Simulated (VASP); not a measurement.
Runs of VASP 6.6.1 on Na7W. The structure is that of space group Fm-3m (No. 225), or close to it. The cells are those of the table. The cell was generated, and may not be a known phase.

```csv
task,cell,k mesh,cutoff (eV),gap on the mesh (eV),pressure (GPa)
single point,"a = 6.869 Å, angles 60.0°, 8 atoms",8 × 8 × 8,520,none,0.0
relaxation of cell and atoms,"relaxed from a = 5.980 Å, angles 60.0°, 8 atoms",4 × 4 × 4,600,none,0.2
single point,"a = 5.980 Å, angles 60.0°, 8 atoms",4 × 4 × 4,520,none,14.4
single point,"a = 6.822 Å, angles 60.0°, 8 atoms",4 × 4 × 4,520,none,(a)
```

Alike in all rows: level PBE; potentials or basis VASP PAW PBE potentials, release 64 (Na_pv, W_sv); no spin polarisation; smearing gaussian 0.1 eV.

Fill in the values left out.

(a) 0.3.

Caveats: spin-orbit coupling is left out, which moves the levels of the heavy elements; the cell stands under pressure (at least some runs).

A k mesh can miss the band edges, and the runs leave out spin-orbit coupling on W.

A gap of «none» marks levels without a gap at the run's occupations.

Wall-clock times with 8 atoms in the input: PBE single point (3 runs), 46 s to 5.1 min each; PBE cell relaxation, 3.2 min. They ran on one MPI rank of Intel Xeon 8481C. Launch command: `mpirun -np 1 vasp_std > vasp.out`. Each time covers all that its run computed. The hosts were shared with other jobs.
